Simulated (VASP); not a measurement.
A run of VASP 6.6.1 is set up as follows.

INCAR

```
ALGO = Normal
EDIFF = 1E-6
ENCUT = 500
GGA = PS
GGA_COMPAT = F
ISIF = 2
ISMEAR = -1
LASPH = T
LCHARG = F
LREAL = F
LWAVE = F
NBANDS = 49
NELM = 120
PREC = Accurate
SIGMA = 0.05
```

The input KPOINTS:

```
k-points
0
Gamma
  4 4 4
```

File POSCAR:

```
HgGe3S4
1.0
   -3.7589723516      2.8463137066      2.6489555727
    3.7575768837     -3.9579528386      3.7682757178
    3.7589133000      3.9603448201     -3.7663198316
Hg Ge S
1 3 4
Direct
    0.0555049608      0.1264860247      0.1591850428
    0.0147502069      0.6217102778      0.6231039958
    0.5094913419     -0.1333929139      0.3858629596
    0.5095107270      0.3536026941     -0.1270908871
    0.4692025816      0.0917448905      0.0609191040
   -0.0598700478      0.3440082560     -0.1739600072
   -0.0560291536     -0.1701516137      0.3440316434
    0.4693277512      0.6383735311      0.6074826759
```

Potentials or basis: VASP PAW PBE potentials, release 64 (Hg, Ge_d, S).

Command:

```sh
$ cat potpaw_PBE.64/Hg/POTCAR potpaw_PBE.64/Ge_d/POTCAR potpaw_PBE.64/S/POTCAR > POTCAR
$ mpirun -np 1 vasp_std > vasp.out
```

(1) Estimate the pressure.

(2) What does it give for the band gap on the k mesh?

## Answers

(1) 0.1 GPa.

(2) zero (bands 39 and 40 overlap by 0.85 eV).

Caveat: the PAW data sets were made with another functional, which shifts forces and pressure a little; spin-orbit coupling is left out, which moves the levels of the heavy elements.

Cost: the PBEsol single point behind this (8 atoms in its input) needed 6 min of wall time on one MPI rank of Intel Xeon 8481C. The host was shared with other jobs.
